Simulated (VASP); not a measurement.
Al3GaN4:

```
CELL_PARAMETERS angstrom
4.42324 0.05004 0.01937
0.05004 4.40340 -0.00159
0.01937 -0.00159 4.34454
ATOMIC_POSITIONS crystal
Al 0.52986 0.54776 0.03259
Al 0.41660 0.96127 0.53868
Al 0.01983 0.59025 0.51320
Ga 0.01493 0.01114 0.94922
N 0.68171 0.69598 0.21929
N 0.78109 0.27651 0.79103
N 0.26752 0.75660 0.69415
N 0.23868 0.20497 0.25927
```

```yaml
Program: VASP 6.6.1
Task: relaxation of cell and atoms
Functional: PBEsol
Potentials_or_basis: VASP PAW PBE potentials, release 64 (Al, Ga_d, N)
Cutoff: 600 eV
k_mesh: 4 × 4 × 4
Occupations: fermi-dirac, width 0.05 eV
Spin: no spin polarisation
```

At the start: pressure 75.0 GPa; volume 10.58 Å³/atom.

Question: Where does the relaxation end?

Answer: Over 32 steps the energy falls by 2639.1 meV/atom and the volume is 10.69 Å³/atom (+1.1 %); space group P1 (No. 1, to 0.1 Å) before, P-43m (No. 215, to 0.1 Å).

Step by step:
| step | energy change (eV) | largest force (eV/Å) | pressure (GPa) | volume (Å³) |
| --- | --- | --- | --- | --- |
| 1 | 0.0000 | 49.5387 | 75.02 | 84.61 |
| 2 | 1.4878 | 3.2415 | -18.34 | 155.97 |
| 3 | 0.8214 | 3.1359 | -18.23 | 152.45 |
| 4 | 0.0707 | 2.9781 | -17.78 | 148.87 |
| 5 | -7.8272 | 20.5763 | 5.18 | 114.49 |
| 6 | -12.8717 | 11.8067 | 12.60 | 98.99 |
| 7 | -15.5220 | 9.2940 | 11.54 | 91.66 |
| 8 | -16.5461 | 7.5026 | 12.13 | 88.10 |
| 9 | -16.8708 | 7.2269 | 13.61 | 86.35 |
| 10 | -16.9551 | 7.5771 | 14.80 | 85.47 |
| 11 | -16.9717 | 7.8297 | 15.53 | 85.04 |
| 12 | -18.7353 | 3.6896 | -12.45 | 97.36 |
| 13 | -19.7240 | 2.5860 | -9.02 | 91.71 |
| 14 | -20.7211 | 1.9056 | -2.59 | 87.07 |
| 15 | -20.7715 | 1.9269 | 0.07 | 85.86 |
| 16 | -20.9987 | 1.0520 | 2.63 | 84.52 |
| 17 | -21.0185 | 0.9524 | 1.72 | 84.81 |
| 18 | -21.0885 | 0.4042 | -0.46 | 85.70 |
| 19 | -21.0887 | 0.4403 | -0.60 | 85.76 |
| 20 | -21.1046 | 0.2270 | -0.07 | 85.54 |
| 21 | -21.1085 | 0.1901 | 0.37 | 85.37 |
| 22 | -21.1122 | 0.0974 | -0.09 | 85.55 |
| 23 | -21.1123 | 0.0831 | -0.03 | 85.53 |
| 24 | -21.1127 | 0.0214 | -0.02 | 85.53 |
| 25 | -21.1127 | 0.0203 | -0.03 | 85.53 |
| 26 | -21.1128 | 0.0107 | 0.02 | 85.51 |
| 27 | -21.1128 | 0.0107 | 0.02 | 85.50 |
| 28 | -21.1128 | 0.0142 | 0.05 | 85.50 |
| 29 | -21.1128 | 0.0117 | 0.04 | 85.50 |
| 30 | -21.1128 | 0.0112 | 0.03 | 85.50 |
| 31 | -21.1128 | 0.0108 | 0.03 | 85.50 |
| 32 | -21.1128 | 0.0052 | -0.01 | 85.52 |

Final structure:
```
Al Ga N
1.0
     4.40554   -0.00016   -0.00076
    -0.00009    4.40557    0.00136
     0.00026   -0.00164    4.40608
Al Ga N
3 1 4
Direct
  0.49380 0.50554 0.99972
  0.49375 0.00559 0.49964
  0.99375 0.50551 0.49971
  0.99379 0.00550 0.99960
  0.73856 0.75036 0.25497
  0.73850 0.26084 0.74449
  0.24906 0.75031 0.74441
  0.24900 0.26083 0.25491
```

Caveat: the PAW data sets were made with another functional, which shifts forces and pressure a little.

Timing: the PBEsol cell relaxation behind this (8 atoms in its input) took 18 min on one MPI rank of Intel Xeon 8481C. The command was `mpirun -np 1 vasp_std > vasp.out`. The host was shared with other jobs, which can slow a run.
